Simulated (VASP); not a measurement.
Wanted: the native input for a VASP 6.6.1 run.

| Quantity | Value |
| --- | --- |
| Task | single point |
| Functional | PBEsol-based screened hybrid with 25 % exact exchange |
| Potentials or basis | VASP PAW PBE potentials, release 64 (B) |
| Cutoff | 520 eV |
| k mesh | 8 × 5 × 4 |
| Occupations | fermi-dirac, width 0.05 eV |
| Spin | no spin polarisation |
| Dipole correction | no |
| Grid for exact exchange (PRECFOCK) | Normal |
| Share of exact exchange | 0.25 |
| Further INCAR settings | ALGO = Normal; EDIFF = 1e-06; NBANDS = 10 |
| Screening parameter | 0.207 1/Å |

B:

```
B
1.0
     1.59762    0.00000    0.00000
     0.00000    2.86465    0.00000
     0.00000    0.00000    4.14691
B
2
Cartesian
  0.0000 1.4323 2.5428
  0.7988 0.0000 1.6041
```

The input as run:

POSCAR

```
B
1.0
    1.5976209845      0.0000000000      0.0000000000
    0.0000000000      2.8646510278      0.0000000000
    0.0000000000      0.0000000000      4.1469113436
B
2
Direct
    0.0000000000      0.5000000000      0.6131727111
    0.5000000000      0.0000000000      0.3868272889
```

INCAR.step1

```
PREC = Accurate
ENCUT = 520
EDIFF = 1E-5
ISMEAR = -1
SIGMA = 0.05
LREAL = False
LASPH = True
NELM = 60
ALGO = Normal
ISIF = 2
LWAVE = True
LCHARG = False
GGA = PE
NBANDS = 10
```

INCAR.step2

```
PREC = Accurate
ENCUT = 520
EDIFF = 1E-6
ISMEAR = -1
SIGMA = 0.05
LREAL = False
LASPH = True
NELM = 60
ALGO = Normal
ISIF = 2
LWAVE = False
LCHARG = False
GGA = PS
LHFCALC = True
AEXX = 0.25
HFSCREEN = 0.207
PRECFOCK = Normal
ISTART = 1
NBANDS = 10
```

KPOINTS

```
regular mesh
0
Gamma
  8 5 4
```

Potentials or basis: VASP PAW PBE potentials, release 64 (B).

Launch:

```bash
$ cat potpaw_PBE.64/B/POTCAR > POTCAR
$ cp INCAR.step1 INCAR
$ mpirun -np 1 vasp_std > vasp.out
$ cp INCAR.step2 INCAR
$ mpirun -np 1 vasp_std > vasp.out
```

It gave:

```yaml
Pressure: 0.1 GPa
Band_gap_on_the_k_mesh: zero (bands 3 and 4 overlap by 11.49 eV)
```

Caveat: the k points lie up to 0.49 Å⁻¹ apart, too coarse for converged energies and pressures of a metal; the PAW data sets were made with another functional, which shifts forces and pressure a little.

It took 4.5 min on 1 thread of Intel(R) Xeon(R) Processor (Emerald Rapids), with other jobs on the host, peak memory 0.22 GiB.
